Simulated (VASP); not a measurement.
# SnO2 (Pnnm) in VASP: further runs

The runs below take SnO2 through single point, with LDA.

Program: VASP 6.6.1. These are calculated values, not measurements. Logs are shortened: lines on timing, memory, paths and dates and some standing lists are left out, and cuts for length are marked.

### 1 The cell of the first run

The structure is orthorhombic, space group Pnnm (No. 58). The conventional cell has a = 4.421 Å, b = 4.565 Å, c = 3.102 Å, α = 90.00°, β = 90.00°, γ = 90.00°. Sn (site symmetry 2/m) has 6 O at 1.97 to 2.00 Å within 2.6 Å. O (site symmetry m) has 3 Sn at 1.97 to 2.00 Å and 10 O at 2.52 to 2.85 Å within 2.9 Å.

### 2 Single point, LDA (10.44 Å³/atom)

INCAR

```
  PREC = Accurate
  ENCUT = 520
  EDIFF = 1E-7
  ISMEAR = 0
  SIGMA = 0.02
  LREAL = F
  LASPH = T
  NELM = 80
  ALGO = Normal
  ISIF = 2
  LWAVE = F
  LCHARG = F
  GGA = CA
  NBANDS = 35
```

KPOINTS

```
Automatic mesh
0
Gamma
  6 6 8
```

POSCAR

```
SnO2
1.0
    4.4212488620      0.0000000000      0.0000000000
    0.0000000000      4.5649047368      0.0000000000
    0.0000000000      0.0000000000      3.1023503330
Sn O
2 4
Direct
    0.5000000000      0.5000000000      0.5000000000
    0.0000000000      0.0000000000      0.0000000000
    0.2614367757      0.3484191619      0.0000000000
    0.7614367757      0.1515808381      0.5000000000
    0.2385632243      0.8484191619      0.5000000000
    0.7385632243      0.6515808381      0.0000000000
```

Potentials or basis: VASP PAW LDA potentials, release 64 (Sn_d, O).

On the command line:

```
cat potpaw_LDA.64/Sn_d/POTCAR potpaw_LDA.64/O/POTCAR > POTCAR
mpirun -np 1 vasp_std > vasp.out
```

OUTCAR:

```text
PREC = Accurate
   ENCUT = 520
   EDIFF = 1E-7
   ISMEAR = 0
   LREAL = F
   LASPH = T
   NELM = 80
   ISIF = 2
   GGA = CA

 ion  position               nearest neighbor table
   1  0.500  0.500  0.500-   4 1.97   5 1.97   3 2.00   6 2.00   3 2.00   6 2.00   2 3.54   2 3.54
                             2 3.54   2 3.54   2 3.54   2 3.54   2 3.54   2 3.54
   2  0.000  0.000  0.000-   3 1.97   6 1.97   5 2.00   4 2.00   4 2.00   5 2.00   1 3.54   1 3.54
                             1 3.54   1 3.54   1 3.54   1 3.54   1 3.54   1 3.54
   3  0.261  0.348  0.000-   2 1.97   1 2.00   1 2.00
   4  0.761  0.152  0.500-   1 1.97   2 2.00   2 2.00
   5  0.239  0.848  0.500-   1 1.97   2 2.00   2 2.00
   6  0.739  0.652  0.000-   2 1.97   1 2.00   1 2.00

  LATTYP: Found a simple orthorhombic cell.
 ALAT       =     3.1023503330
 B/A-ratio  =     1.4251288176
 C/A-ratio  =     1.4714343149

  Lattice vectors:

 A1 = (   0.0000000000,   0.0000000000,   3.1023503330)
 A2 = (   4.4212488620,   0.0000000000,   0.0000000000)
 A3 = (   0.0000000000,   4.5649047368,   0.0000000000)

Analysis of symmetry for initial positions (statically):
=====================================================================
 Subroutine PRICEL returns:
 Original cell was already a primitive cell.

 Routine SETGRP: Setting up the symmetry group for a
 simple orthorhombic supercell.

 Subroutine GETGRP returns: Found  8 space group operations
 (whereof  4 operations were pure point group operations)
 out of a pool of  8 trial point group operations.

The static configuration has the point symmetry C_2h.
 The point group associated with its full space group is D_2h.

Analysis of symmetry for dynamics (positions and initial velocities):
=====================================================================
 Subroutine PRICEL returns:
 Original cell was already a primitive cell.

 Routine SETGRP: Setting up the symmetry group for a
 simple orthorhombic supercell.

 Subroutine GETGRP returns: Found  8 space group operations
 (whereof  4 operations were pure point group operations)
 out of a pool of  8 trial point group operations.

The dynamic configuration has the point symmetry C_2h.
 The point group associated with its full space group is D_2h.

 Subroutine INISYM returns: Found  8 space group operations
 (whereof  4 operations are pure point group operations),
 and found     1 'primitive' translations

----------------------------------------------------------------------------------------

                                     Primitive cell

  volume of cell :      62.6134

  direct lattice vectors                    reciprocal lattice vectors
     4.421248862  0.000000000  0.000000000     0.226180437  0.000000000  0.000000000
     0.000000000  4.564904737  0.000000000     0.000000000  0.219062622  0.000000000
     0.000000000  0.000000000  3.102350333     0.000000000  0.000000000  0.322336259

  length of vectors
     4.421248862  4.564904737  3.102350333     0.226180437  0.219062622  0.322336259

  position of ions in fractional coordinates (direct lattice)
     0.500000000  0.500000000  0.500000000
     0.000000000  0.000000000  0.000000000
     0.261436776  0.348419162  0.000000000
     0.761436776  0.151580838  0.500000000
     0.238563224  0.848419162  0.500000000
     0.738563224  0.651580838  0.000000000

  ion indices of the primitive-cell ions
   primitive index   ion index
                 1           1
                 2           2
                 3           3
                 4           4
                 5           5
                 6           6

----------------------------------------------------------------------------------------

 KPOINTS: Automatic mesh

Automatic generation of k-mesh.
 Grid dimensions read from file:
 generate k-points for:    6    6    8

 Generating k-lattice:

  Cartesian coordinates                     Fractional coordinates (reciprocal lattice)
     0.037696740  0.000000000  0.000000000     0.166666667  0.000000000  0.000000000
     0.000000000  0.036510437  0.000000000     0.000000000  0.166666667  0.000000000
     0.000000000  0.000000000  0.040292032     0.000000000  0.000000000  0.125000000

  Length of vectors
     0.037696740  0.036510437  0.040292032

  Shift w.r.t. Gamma in fractional coordinates (k-lattice)
     0.000000000  0.000000000  0.000000000

 Subroutine IBZKPT returns following result:
 ===========================================

 Found     80 irreducible k-points:

 Following reciprocal coordinates:
            Coordinates               Weight
  0.000000  0.000000  0.000000      1.000000
  0.166667  0.000000  0.000000      2.000000
  0.333333  0.000000  0.000000      2.000000
  0.500000  0.000000  0.000000      1.000000
  0.000000  0.166667  0.000000      2.000000
  0.166667  0.166667  0.000000      4.000000
[... 16 lines left out ...]
  0.333333  0.166667  0.125000      8.000000
  0.500000  0.166667  0.125000      4.000000
 [... further k-points ...]
   k-points           NKPTS =     80   k-points in BZ     NKDIM =     80   number of bands    NBANDS=     35
   number of dos      NEDOS =    301   number of ions     NIONS =      6
   total plane-waves  NPLWV =  31104
   dimension x,y,z NGX =    36 NGY =   36 NGZ =   24
   dimension x,y,z NGXF=    72 NGYF=   72 NGZF=   48
   ions per type =               2   4
   NGX,Y,Z   is equivalent  to a cutoff of  13.54, 13.11, 12.86 a.u.
   NGXF,Y,Z  is equivalent  to a cutoff of  27.07, 26.22, 25.72 a.u.
 SYSTEM =  unknown system
   PREC   = accura    normal or accurate (medium, high low for compatibility)
   ISTART =      0    job   : 0-new  1-cont  2-samecut
   ICHARG =      2    charge: 1-file 2-atom 10-const
   ISPIN  =      1    spin polarized calculation?
   LNONCOLLINEAR =      F non collinear calculations
   LSORBIT =      F    spin-orbit coupling
   LASPH  =      T    aspherical Exc in radial PAW
   ENCUT  =  520.0 eV  38.22 Ry    6.18 a.u.   8.22  8.49  5.77*2*pi/ulx,y,z
   NELM   =     80;   NELMIN=  2; NELMDL= -5     # of ELM steps
   EDIFF  = 0.1E-06   stopping-criterion for ELM
   LREAL  =      F    real-space projection
   EDIFFG = 0.1E-05   stopping-criterion for IOM
   NSW    =      0    number of steps for IOM
   IBRION =     -1    ionic relax: 0-MD 1-quasi-New 2-CG
   NFREE  =      0    steps in history (QN), initial steepest desc. (CG)
   ISIF   =      2    stress and relaxation
   ISYM   =      2    0-nonsym 1-usesym 2-fastsym
   POTIM  = 0.5000    time-step for ionic-motion
   TEBEG  =    0.0;   TEEND  =   0.0 temperature during run
   PSTRESS=    0.0 pullay stress
   NELECT =      52.0000    total number of electrons
   NUPDOWN=      -1.0000    fix difference up-down
   EMIN   =  10.00;   EMAX   =-10.00  energy-range for DOS
   EFERMI =   0.00;   METHOD = LEGACY
   ISMEAR =     0;   SIGMA  =   0.02  broadening in eV -4-tet -1-fermi 0-gaus
   EFERMI_NEDOS =   21; number of points for ismear=-14 and -15
   IALGO  =     38    algorithm
   IMIX   =      4    mixing-type and parameters
     AMIX     =   0.40;   BMIX     =  1.00
     AMIX_MAG =   1.60;   BMIX_MAG =  1.00
  volume/ion in A,a.u.               =      10.44        70.42
  Fermi-wavevector in a.u.,A,eV,Ry     =   1.538816  2.907941 32.217991  2.367956
  Thomas-Fermi vector in A             =   2.645132
   LORBIT       =      0    0 simple, 1 ext, 2 COOP (PROOUT), +10 PAW based schemes
   GGA     = CA    functional components
   LHFCALC =     F    Hartree Fock is set to
   AEXX    =    0.0000 exact exchange contribution
   IVDW    =     0    specifies the selected vdW correction
   LEPSILON=     F    determine dielectric tensor
   LRPA    =     F    only Hartree local field effects (RPA)
 non-spin polarized calculation
 Gauss-broadening in eV      SIGMA  =   0.02
  energy-cutoff  :      520.00
  volume of cell :       62.61
 maximum number of plane-waves:      1710
 NGX is ok and might be reduce to    36

 number of electron      52.0000005 magnetization

 Free energy of the ion-electron system (eV)
  ---------------------------------------------------
  ext. energy  EPLUGINS =         0.00000000
  ---------------------------------------------------
  free energy    TOTEN  =       -41.47548666 eV

  energy without entropy =      -41.47548666  energy(sigma->0) =      -41.47548666

 E-fermi :   7.3850     XC(G=0): -12.5629

 val. band max:        7.2203522930   @ k =   0.3333   0.0000   0.0000
 cond. band min:      10.1096572044   @ k =   0.0000   0.0000   0.0000
 fundamental gap:      2.8893049114
 Fermi energy:         7.3850215790

 k-point     1 :       0.0000    0.0000    0.0000
  band No.  band energies     occupation
      1     -13.6724      2.00000
      2     -12.7035      2.00000
      3     -12.2316      2.00000
      4     -12.1749      2.00000
      5     -12.1576      2.00000
      6     -12.1294      2.00000
[... 27 lines left out ...]
     34      20.4880      0.00000
     35      21.4053      0.00000

 k-point     2 :       0.1667    0.0000    0.0000
  band No.  band energies     occupation
      1     -13.6141      2.00000
      2     -12.7057      2.00000
      3     -12.2996      2.00000
      4     -12.1780      2.00000
      5     -12.1529      2.00000
      6     -12.1276      2.00000
[... 27 lines left out ...]
     34      20.5186      0.00000
     35      21.4179      0.00000

 k-point     3 :       0.3333    0.0000    0.0000
  band No.  band energies     occupation
      1     -13.4439      2.00000
      2     -12.8783      2.00000
      3     -12.3022      2.00000
      4     -12.1919      2.00000
      5     -12.1414      2.00000
      6     -12.1257      2.00000
[... 27 lines left out ...]
     34      20.8440      0.00000
     35      21.8901      0.00000

 k-point     4 :       0.5000    0.0000    0.0000
  band No.  band energies     occupation
      1     -13.1800      2.00000
      2     -13.1800      2.00000
      3     -12.2311      2.00000
      4     -12.2311      2.00000
      5     -12.1301      2.00000
      6     -12.1301      2.00000
[... 27 lines left out ...]
     34      20.8925      0.00000
     35      21.8272      0.00000

 k-point     5 :       0.0000    0.1667    0.0000
  band No.  band energies     occupation
      1     -13.6163      2.00000
      2     -12.7195      2.00000
      3     -12.2831      2.00000
      4     -12.1789      2.00000
      5     -12.1520      2.00000
      6     -12.1273      2.00000
[... 638 lines left out ...]
 k-point    22 :       0.1667    0.1667    0.1250
  band No.  band energies     occupation
      1     -13.4917      2.00000
      2     -12.6870      2.00000
      3     -12.4753      2.00000
      4     -12.3711      2.00000
      5     -12.1357      2.00000
      6     -12.0735      2.00000
[... 27 lines left out ...]
     34      20.2911      0.00000
     35      21.4934      0.00000

 k-point    23 :       0.3333    0.1667    0.1250
  band No.  band energies     occupation
      1     -13.3722      2.00000
      2     -12.9266      2.00000
      3     -12.4447      2.00000
      4     -12.3836      2.00000
      5     -12.1126      2.00000
      6     -12.0567      2.00000
[... 27 lines left out ...]
     34      20.5412      0.00000
     35      21.3537      0.00000

 k-point    24 :       0.5000    0.1667    0.1250
  band No.  band energies     occupation
      1     -13.1758      2.00000
      2     -13.1758      2.00000
      3     -12.4103      2.00000
      4     -12.4103      2.00000
      5     -12.0805      2.00000
      6     -12.0805      2.00000
[... 27 lines left out ...]
     34      20.7144      0.00000
     35      21.3594      0.00000

 [... further k-points ...]
[... 5 lines left out ...]
  --------------------------------------------------------------------------------------
  -------------------------------------------------------------------------------------
  Total       12.0053098     11.9948417     12.2089215      0.0000000      0.0000000      0.0000000
  in kB      307.1966216    306.9287585    312.4067173      0.0000000      0.0000000      0.0000000
  external PRESSURE =     308.8440325 kB  Pullay stress =       0.0000000 kB

 VOLUME and BASIS-vectors are now :
 -----------------------------------------------------------------------------
  energy-cutoff  :      520.00
  volume of cell :       62.61
      direct lattice vectors                 reciprocal lattice vectors
     4.421248862  0.000000000  0.000000000     0.226180437  0.000000000  0.000000000
     0.000000000  4.564904737  0.000000000     0.000000000  0.219062622  0.000000000
     0.000000000  0.000000000  3.102350333     0.000000000  0.000000000  0.322336259

 POSITION                                       TOTAL-FORCE (eV/Angst)
 -----------------------------------------------------------------------------------
      2.21062      2.28245      1.55118        -0.000000      0.000000      0.000000
      0.00000      0.00000      0.00000        -0.000000      0.000000      0.000000
      1.15588      1.59050      0.00000        -0.027965      0.003398     -0.000000
      3.36650      0.69195      1.55118        -0.027965     -0.003398     -0.000000
      1.05475      3.87295      1.55118         0.027965      0.003398      0.000000
      3.26537      2.97440      0.00000         0.027965     -0.003398      0.000000
 -----------------------------------------------------------------------------------
    total drift:                                0.000000      0.000000      0.000000

  FREE ENERGIE OF THE ION-ELECTRON SYSTEM (eV)
  ---------------------------------------------------
  free  energy   TOTEN  =       -41.4754866607 eV

  energy  without entropy=      -41.4754866607  energy(sigma->0) =      -41.47548666
```

It took 2.1 min on 1 thread of Intel Xeon Platinum 8259CL at 2.50GHz (Skylake/Cascade Lake), shared host; peak memory 0.24 GiB.

Results:

```
Free energy            : -41.4755 eV
Pressure               : 30.9 GPa
Largest force          : 0.028 eV/Å
Band gap on the k mesh : 2.89 eV (least direct gap 2.97 eV)
```

Forces in eV/Å, atoms in the order of the input:
```
Sn   0.000  0.000  0.000
Sn   0.000  0.000  0.000
O   -0.028  0.003  0.000
O   -0.028 -0.003  0.000
O    0.028  0.003  0.000
O    0.028 -0.003  0.000
```

Levels at points of the mesh, in eV from the valence-band top:
| k point | band 24 | band 25 | band 26 | band 27 | band 28 | band 29 |
| --- | --- | --- | --- | --- | --- | --- |
| (0.00, 0.00, 0.00) | -0.30 | -0.25 | -0.08 | 2.89 | 6.92 | 6.93 |
| (0.50, 0.00, 0.00) | -0.84 | -0.05 | -0.05 | 5.52 | 5.52 | 6.97 |
| (0.00, 0.50, 0.00) | -0.76 | -0.28 | -0.28 | 6.07 | 6.07 | 8.49 |
| (0.50, 0.50, 0.00) | -0.99 | -0.31 | -0.31 | 6.41 | 6.41 | 8.08 |
| (0.00, 0.00, 0.50) | -1.73 | -0.61 | -0.61 | 7.59 | 7.59 | 10.64 |
| (0.50, 0.00, 0.50) | -0.54 | -0.44 | -0.44 | 8.04 | 8.04 | 9.53 |
| (0.00, 0.50, 0.50) | -0.83 | -0.04 | -0.04 | 7.75 | 7.75 | 8.88 |
| (0.50, 0.50, 0.50) | -0.89 | -0.34 | -0.34 | 6.30 | 6.30 | 9.64 |

Caveat: the cell stands under pressure; spin-orbit coupling is left out, which moves the levels of the heavy elements. A k mesh can miss the band edges.

### 3 Single point, LDA (10.79 Å³/atom)

This run uses another cell than the first one, of 10.79 Å³/atom.

INCAR

```
SYSTEM = SnO2
ALGO     = Normal         ! electronic algorithm
EDIFF    = 1E-6           ! SCF threshold, eV
ENCUT    = 520            ! plane-wave cutoff, eV
GGA      = CA             ! functional
ISIF     = 2              ! what is computed and relaxed
ISMEAR   = 0              ! smearing method
LASPH    = .TRUE.         ! aspherical terms in the spheres
LCHARG   = .FALSE.        ! write CHGCAR
LREAL    = .FALSE.        ! projectors in reciprocal space
LWAVE    = .FALSE.        ! write WAVECAR
NBANDS   = 35             ! bands
NELM     = 80             ! most SCF steps
PREC     = Accurate       ! precision mode
SIGMA    = 0.02           ! smearing width, eV
```

KPOINTS

```
k-points
0
G
  6 6 8
  0 0 0
```

POSCAR

```
SnO2
1.0
    4.4790912913      0.0000000000      0.0000000000
    0.0000000000      4.6211417360      0.0000000000
    0.0000000000      0.0000000000      3.1281461519
Sn O
2 4
Direct
    0.5000000000      0.5000000000      0.5000000000
    0.0000000000      0.0000000000      0.0000000000
    0.2704763908      0.3393774681      0.0000000000
    0.7704763908      0.1606225319      0.5000000000
    0.2295236092      0.8393774681      0.5000000000
    0.7295236092      0.6606225319      0.0000000000
```

Potentials or basis: VASP PAW LDA potentials, release 64 (Sn_d, O).

On the command line:

```
cat potpaw_LDA.64/Sn_d/POTCAR potpaw_LDA.64/O/POTCAR > POTCAR
mpirun -np 1 vasp_std > vasp.out
```

Wall time 2.1 min (1 thread of Intel Xeon Platinum 8259CL at 2.50GHz (Skylake/Cascade Lake), shared host); peak memory 0.25 GiB.

Results (log left out):

```
Free energy            : -41.8250 eV
Pressure               : 22.0 GPa
Largest force          : 0.025 eV/Å
Band gap on the k mesh : 2.51 eV (least direct gap 2.53 eV)
```

Forces in eV/Å, atoms in the order of the input:
```
Sn   0.000  0.000  0.000
Sn   0.000  0.000  0.000
O   -0.025 -0.002  0.000
O   -0.025  0.002  0.000
O    0.025 -0.002  0.000
O    0.025  0.002  0.000
```

Stress tensor (GPa, compression positive):
```
21.83  0.00  0.00
 0.00 21.91  0.00
 0.00  0.00 22.34
```

Levels at points of the mesh, in eV from the valence-band top:
```csv
k point,band 24,band 25,band 26,band 27,band 28,band 29
"(0.00, 0.00, 0.00)",-0.43,-0.37,-0.01,2.51,6.69,6.75
"(0.50, 0.00, 0.00)",-0.91,-0.17,-0.17,5.28,5.28,6.93
"(0.00, 0.50, 0.00)",-0.85,-0.37,-0.37,5.70,5.70,8.15
"(0.50, 0.50, 0.00)",-1.04,-0.45,-0.45,6.02,6.02,7.97
"(0.00, 0.00, 0.50)",-1.69,-0.80,-0.80,7.28,7.28,10.43
"(0.50, 0.00, 0.50)",-0.64,-0.46,-0.46,7.69,7.69,9.20
"(0.00, 0.50, 0.50)",-1.04,-0.16,-0.16,7.46,7.46,8.69
"(0.50, 0.50, 0.50)",-0.84,-0.46,-0.46,5.93,5.93,9.42
```

Caveat: the cell stands under pressure; spin-orbit coupling is left out, which moves the levels of the heavy elements. A k mesh can miss the band edges.
